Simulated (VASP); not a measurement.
Ca2Hg, 12 atoms in the cell. The structure is orthorhombic, space group Pnma (No. 62). Conventional cell: a = 7.741 Å, b = 5.007 Å, c = 9.743 Å, α = 90.00°, β = 90.00°, γ = 90.00°. Within 4.4 Å of Ca (site symmetry m) lie 5 Hg at 3.32 to 3.67 Å and 10 Ca at 3.69 to 4.26 Å. Ca (site symmetry m) has 4 Hg at 3.14 to 3.20 Å and 8 Ca at 3.68 to 3.96 Å within 4.1 Å. Hg (site symmetry m) has 9 Ca at 3.14 to 3.67 Å within 4.1 Å. 

```yaml
Program: VASP 6.6.1
Task: single point
Functional: PBE
Potentials_or_basis: VASP PAW PBE potentials, release 64 (Ca_sv, Hg)
Cutoff: 520 eV
k_mesh: 2 × 4 × 2
Occupations: gaussian, width 0.1 eV
Spin: no spin polarisation
Dipole_correction: no
Further_INCAR_settings: ALGO = Fast; EDIFF = 1e-07; NBANDS = 76
```

Potentials or basis: VASP PAW PBE potentials, release 64 (Ca_sv, Hg).

Run with:

```sh
$ cat potpaw_PBE.64/Ca_sv/POTCAR potpaw_PBE.64/Hg/POTCAR > POTCAR
$ mpirun -np 1 vasp_std > vasp.out
```

Hardware: 1 thread of Intel(R) Xeon(R) Platinum 8488C (Sapphire Rapids), on a shared host.

Question: How long does it take, and how much memory?

Answer: Run time: 11 min on 1 thread of Intel(R) Xeon(R) Platinum 8488C (Sapphire Rapids), on a shared host, peak memory 0.57 GiB. Counts: scf iterations 31, k points 12.
